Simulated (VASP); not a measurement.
# Al4Ga5N9 (an interface model) in VASP: further runs, part 2 of 2

VASP 6.6.1. The steps go on from the part before.

**3. Single point, PBEsol**

This run uses another cell than the first one, of 11.19 Å³/atom.

The input, INCAR:

```
SYSTEM = Al4Ga5N9
ALGO = Normal
EDIFF = 1E-6
ENCUT = 520
GGA = PS
GGA_COMPAT = .False.
ISIF = 2
ISMEAR = -1
LASPH = .True.
LCHARG = .True.
LELF = .True.
LREAL = .False.
LVHAR = .True.
LWAVE = .False.
NBANDS = 76
NELM = 120
PREC = Accurate
SIGMA = 0.05
```

The input, KPOINTS:

```
k-points
0
Gamma
  6 6 1
  0 0 0
```

The input, POSCAR:

```
Al4Ga5N9
1.0
    2.2490600000     -2.2490600000      0.0000000000
    0.0000000000      2.2490600000     -2.2490600000
   13.2724446862     13.2724446862     13.2724446862
Ga Al N
5 4 9
Direct
    0.0000000000      0.0000000000      0.0019390000
    0.0000000000      0.0000000000      0.3406580000
    0.3333330000      0.6666670000      0.1147850000
    0.3333330000      0.6666670000      0.4538200000
    0.6666670000      0.3333330000      0.2277250000
    0.0000000000      0.0000000000      0.6736070000
    0.3333330000      0.6666670000      0.7824910000
    0.6666670000      0.3333330000      0.5646970000
    0.6666670000      0.3333330000      0.8911470000
    0.0000000000      0.0000000000      0.0866760000
    0.0000000000      0.0000000000      0.4254510000
    0.0000000000      0.0000000000      0.7562260000
    0.3333330000      0.6666670000      0.1995970000
    0.3333330000      0.6666670000      0.5391270000
    0.3333330000      0.6666670000      0.8651200000
    0.6666670000      0.3333330000      0.3125410000
    0.6666670000      0.3333330000      0.6473510000
    0.6666670000      0.3333330000      0.9733480000
```

Potentials or basis: VASP PAW PBE potentials, release 64 (Ga_d, Al, N).

Launch:

```bash
> cat potpaw_PBE.64/Ga_d/POTCAR potpaw_PBE.64/Al/POTCAR potpaw_PBE.64/N/POTCAR > POTCAR
> mpirun -np 1 vasp_std > vasp.out
```

OUTCAR:

```text
SYSTEM = Al4Ga5N9
   EDIFF = 1E-6
   ENCUT = 520
   GGA = PS
   ISIF = 2
   ISMEAR = -1
   LASPH = .True.
   LREAL = .False.
   NELM = 120
   PREC = Accurate

 ion  position               nearest neighbor table
   1  0.000  0.000  0.002-  10 1.95  18 1.95  18 1.95  18 1.95   9 3.14   9 3.14   9 3.14
   2  0.000  0.000  0.341-  16 1.95  16 1.95  16 1.95  11 1.95
   3  0.333  0.667  0.115-  10 1.95  10 1.95  10 1.95  13 1.95
   4  0.333  0.667  0.454-  11 1.95  11 1.95  11 1.95  14 1.96   8 3.14   8 3.14   8 3.14
   5  0.667  0.333  0.228-  13 1.95  13 1.95  13 1.95  16 1.95
   6  0.000  0.000  0.674-  12 1.90  17 1.93  17 1.93  17 1.93   7 3.10   7 3.10   7 3.10   8 3.10
                             8 3.10   8 3.10
   7  0.333  0.667  0.782-  15 1.90  12 1.93  12 1.93  12 1.93   9 3.10   9 3.10   9 3.10   6 3.10
                             6 3.10   6 3.10
   8  0.667  0.333  0.565-  17 1.90  14 1.93  14 1.93  14 1.93   6 3.10   6 3.10   6 3.10   4 3.14
                             4 3.14   4 3.14
   9  0.667  0.333  0.891-  18 1.89  15 1.93  15 1.93  15 1.93   7 3.10   7 3.10   7 3.10   1 3.14
                             1 3.14   1 3.14
  10  0.000  0.000  0.087-   3 1.95   3 1.95   3 1.95   1 1.95
  11  0.000  0.000  0.425-   4 1.95   4 1.95   4 1.95   2 1.95
  12  0.000  0.000  0.756-   6 1.90   7 1.93   7 1.93   7 1.93
  13  0.333  0.667  0.200-   5 1.95   5 1.95   5 1.95   3 1.95
  14  0.333  0.667  0.539-   8 1.93   8 1.93   8 1.93   4 1.96
  15  0.333  0.667  0.865-   7 1.90   9 1.93   9 1.93   9 1.93
  16  0.667  0.333  0.313-   2 1.95   2 1.95   2 1.95   5 1.95
  17  0.667  0.333  0.647-   8 1.90   6 1.93   6 1.93   6 1.93
  18  0.667  0.333  0.973-   9 1.89   1 1.95   1 1.95   1 1.95

  LATTYP: Found a hexagonal cell.
 ALAT       =     3.1806511546
 C/A-ratio  =     7.2276233450

  Lattice vectors:

 A1 = (   2.2490600000,  -2.2490600000,   0.0000000000)
 A2 = (   0.0000000000,   2.2490600000,  -2.2490600000)
 A3 = (  13.2724446862,  13.2724446862,  13.2724446862)

Analysis of symmetry for initial positions (statically):
=====================================================================
 Subroutine PRICEL returns:
 Original cell was already a primitive cell.

 Routine SETGRP: Setting up the symmetry group for a
 hexagonal supercell.

 Subroutine GETGRP returns: Found  6 space group operations
 (whereof  6 operations were pure point group operations)
 out of a pool of 24 trial point group operations.

The static configuration has the point symmetry C_3v.

Analysis of symmetry for dynamics (positions and initial velocities):
=====================================================================
 Subroutine PRICEL returns:
 Original cell was already a primitive cell.

 Routine SETGRP: Setting up the symmetry group for a
 hexagonal supercell.

 Subroutine GETGRP returns: Found  6 space group operations
 (whereof  6 operations were pure point group operations)
 out of a pool of 24 trial point group operations.

The dynamic configuration has the point symmetry C_3v.

 Subroutine INISYM returns: Found  6 space group operations
 (whereof  6 operations are pure point group operations),
 and found     1 'primitive' translations

----------------------------------------------------------------------------------------

                                     Primitive cell

  volume of cell :     201.4069
[... 83 lines left out ...]
  0.333333  0.166667  0.000000     12.000000
  0.333333  0.333333  0.000000      2.000000
   k-points           NKPTS =      7   k-points in BZ     NKDIM =      7   number of bands    NBANDS=     76
   number of dos      NEDOS =    301   number of ions     NIONS =     18
   total plane-waves  NPLWV = 103680
   dimension x,y,z NGX =    24 NGY =   24 NGZ =  180
   dimension x,y,z NGXF=    48 NGYF=   48 NGZF=  360
   ions per type =               5   4   9
   NGX,Y,Z   is equivalent  to a cutoff of  12.54, 12.54, 13.02 a.u.
   NGXF,Y,Z  is equivalent  to a cutoff of  25.09, 25.09, 26.03 a.u.
 SYSTEM =  Al4Ga5N9
   PREC   = accura    normal or accurate (medium, high low for compatibility)
   ISTART =      0    job   : 0-new  1-cont  2-samecut
   ICHARG =      2    charge: 1-file 2-atom 10-const
   ISPIN  =      1    spin polarized calculation?
   LNONCOLLINEAR =      F non collinear calculations
   LSORBIT =      F    spin-orbit coupling
   LASPH  =      T    aspherical Exc in radial PAW
   ENCUT  =  520.0 eV  38.22 Ry    6.18 a.u.   5.91  5.91 42.74*2*pi/ulx,y,z
   NELM   =    120;   NELMIN=  2; NELMDL= -5     # of ELM steps
   EDIFF  = 0.1E-05   stopping-criterion for ELM
   LREAL  =      F    real-space projection
   EDIFFG = 0.1E-04   stopping-criterion for IOM
   NSW    =      0    number of steps for IOM
   IBRION =     -1    ionic relax: 0-MD 1-quasi-New 2-CG
   NFREE  =      0    steps in history (QN), initial steepest desc. (CG)
   ISIF   =      2    stress and relaxation
   ISYM   =      2    0-nonsym 1-usesym 2-fastsym
   POTIM  = 0.5000    time-step for ionic-motion
   TEBEG  =    0.0;   TEEND  =   0.0 temperature during run
   PSTRESS=    0.0 pullay stress
   NELECT =     122.0000    total number of electrons
   NUPDOWN=      -1.0000    fix difference up-down
   EMIN   =  10.00;   EMAX   =-10.00  energy-range for DOS
   EFERMI =   0.00;   METHOD = LEGACY
   ISMEAR =    -1;   SIGMA  =   0.05  broadening in eV -4-tet -1-fermi 0-gaus
   EFERMI_NEDOS =   21; number of points for ismear=-14 and -15
   IALGO  =     38    algorithm
   IMIX   =      4    mixing-type and parameters
     AMIX     =   0.40;   BMIX     =  1.00
     AMIX_MAG =   1.60;   BMIX_MAG =  1.00
  volume/ion in A,a.u.               =      11.19        75.51
  Fermi-wavevector in a.u.,A,eV,Ry     =   1.385171  2.617593 26.105476  1.918698
  Thomas-Fermi vector in A             =   2.509606
   LORBIT       =      0    0 simple, 1 ext, 2 COOP (PROOUT), +10 PAW based schemes
   GGA     = PS    functional components
   LHFCALC =     F    Hartree Fock is set to
   AEXX    =    0.0000 exact exchange contribution
   IVDW    =     0    specifies the selected vdW correction
   LEPSILON=     F    determine dielectric tensor
   LRPA    =     F    only Hartree local field effects (RPA)
 non-spin polarized calculation
  energy-cutoff  :      520.00
  volume of cell :      201.41
 maximum number of plane-waves:      5448
 NGX is ok and might be reduce to    24

 number of electron     121.9999996 magnetization

 Free energy of the ion-electron system (eV)
  ---------------------------------------------------
  ext. energy  EPLUGINS =         0.00000000
  ---------------------------------------------------
  free energy    TOTEN  =      -127.86170943 eV

  energy without entropy =     -127.86170943  energy(sigma->0) =     -127.86170943

 E-fermi :   6.6981     XC(G=0): -11.4886

 val. band max:        5.5863933716   @ k =   0.0000   0.0000   0.0000
 cond. band min:       7.6972676580   @ k =   0.0000   0.0000   0.0000
 fundamental gap:      2.1108742863
 Fermi energy:         6.6981014352

 k-point     1 :       0.0000    0.0000    0.0000
  band No.  band energies     occupation
      1     -10.2738      2.00000
      2     -10.0739      2.00000
      3      -9.8695      2.00000
      4      -9.6139      2.00000
      5      -9.5994      2.00000
      6      -9.4000      2.00000
[... 521 lines left out ...]
     72      13.1816      0.00000
     73      13.3248      0.00000
 [bands above 73 left out]

------------------------ aborting loop because EDIFF is reached ----------------------------------------

  FORCE on cell =-STRESS in cart. coord.  units (eV):
  Direction    XX          YY          ZZ          XY          YZ          ZX
  --------------------------------------------------------------------------------------
  -------------------------------------------------------------------------------------
  Total       -4.5828924     -4.5828924     -4.5828924      2.2309124      2.2309124      2.2309124
  in kB      -36.4565850    -36.4565850    -36.4565850     17.7467499     17.7467499     17.7467499
  external PRESSURE =     -36.4565850 kB  Pullay stress =       0.0000000 kB

 VOLUME and BASIS-vectors are now :
 -----------------------------------------------------------------------------
  energy-cutoff  :      520.00
  volume of cell :      201.41
      direct lattice vectors                 reciprocal lattice vectors
     2.249060000 -2.249060000  0.000000000     0.296420134 -0.148210067 -0.148210067
     0.000000000  2.249060000 -2.249060000     0.148210067  0.148210067 -0.296420134
    13.272444686 13.272444686 13.272444686     0.025114690  0.025114690  0.025114690

 POSITION                                       TOTAL-FORCE (eV/Angst)
 -----------------------------------------------------------------------------------
      0.02574      0.02574      0.02574         0.000004      0.000004      0.000004
      4.52136      4.52136      4.52136        -0.000771     -0.000771     -0.000771
      2.27316      2.27317      0.02410        -0.001711     -0.001711     -0.001711
      6.77299      6.77299      4.52393        -0.003237     -0.003237     -0.003237
      4.52184      2.27278      2.27278        -0.001336     -0.001336     -0.001336
      8.94041      8.94041      8.94041        -0.000998     -0.000998     -0.000998
[... 10 lines left out ...]
     10.09130      7.84224      7.84224         0.001049      0.001049      0.001049
     14.41808     12.16902     12.16902         0.006308      0.006308      0.006308
 -----------------------------------------------------------------------------------
    total drift:                                0.000943     -0.000157      0.000948

  FREE ENERGIE OF THE ION-ELECTRON SYSTEM (eV)
  ---------------------------------------------------
  free  energy   TOTEN  =      -127.8617094281 eV

  energy  without entropy=     -127.8617094279  energy(sigma->0) =     -127.86170943
```

Run time: 3.1 min. Hardware: 1 thread of Intel Xeon 8481C, shared host; peak memory 0.34 GiB.

What came out:

- Free energy: -127.8617 eV
- Pressure: -3.6 GPa
- Largest force: 0.011 eV/Å
- Band gap on the k mesh: 2.11 eV

Forces on the atoms (eV/Å):
```
Ga   0.000  0.000  0.000
Ga  -0.001 -0.001 -0.001
Ga  -0.002 -0.002 -0.002
Ga  -0.003 -0.003 -0.003
Ga  -0.001 -0.001 -0.001
Al  -0.001 -0.001 -0.001
Al  -0.001 -0.001 -0.001
Al  -0.001 -0.001 -0.001
Al  -0.002 -0.002 -0.002
N    0.001  0.001  0.001
N    0.001  0.001  0.001
N    0.001  0.001  0.001
N    0.001  0.001  0.001
N   -0.003 -0.003 -0.003
N    0.001  0.001  0.001
N    0.002  0.002  0.002
N    0.001  0.001  0.001
N    0.006  0.006  0.006
```

Stress tensor (GPa, compression positive):
```
-3.65  1.77  1.77
 1.77 -3.65  1.77
 1.77  1.77 -3.65
```

Levels at points of the mesh, in eV from the valence-band top:
| k point | band 59 | band 60 | band 61 | band 62 | band 63 | band 64 |
| --- | --- | --- | --- | --- | --- | --- |
| (0.00, 0.00, 0.00) | -0.15 | 0.00 | 0.00 | 2.11 | 3.01 | 3.33 |
| (0.50, 0.00, 0.00) | -1.17 | -1.10 | -1.02 | 2.71 | 3.51 | 3.65 |

Caveat: the PAW data sets were made with another functional, which shifts forces and pressure a little.
